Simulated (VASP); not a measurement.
Si2W (MoSi2 type), 3 atoms in the cell. It takes space group I4/mmm (No. 139, tetragonal). The conventional cell has a = 3.203 Å, b = 3.203 Å, c = 7.816 Å, α = 90.00°, β = 90.00°, γ = 90.00°. W (site symmetry 4/mmm) has 10 Si at 2.61 Å and 4 W at 3.20 Å within 3.4 Å. Si (site symmetry 4mm) has 9 Si at 2.59 to 3.20 Å and 5 W at 2.61 Å within 3.4 Å. 

* Program: VASP 6.6.1
* Task: single point
* Functional: PBEsol
* Potentials or basis: VASP PAW PBE potentials, release 64 (W_sv, Si)
* Cutoff: 520 eV
* k mesh: 15 × 15 × 15
* Occupations: fermi-dirac, width 0.05 eV
* Spin: no spin polarisation
* Dipole correction: no
* Further INCAR settings: ALGO = Normal; EDIFF = 1e-07; NBANDS = 18

Potentials or basis: VASP PAW PBE potentials, release 64 (W_sv, Si).

Command:

```console
$ cat potpaw_PBE.64/W_sv/POTCAR potpaw_PBE.64/Si/POTCAR > POTCAR
$ mpirun -np 1 vasp_std > vasp.out
```

Hardware: 1 thread of AMD EPYC 9R45 96-Core Processor (Zen 5) (shared host).

Task: How long does it take, and how much memory?

Result: It took 2.9 min on 1 thread of AMD EPYC 9R45 96-Core Processor (Zen 5), with other jobs on the host, peak memory 0.32 GiB. Counts: scf iterations 14, k points 288.
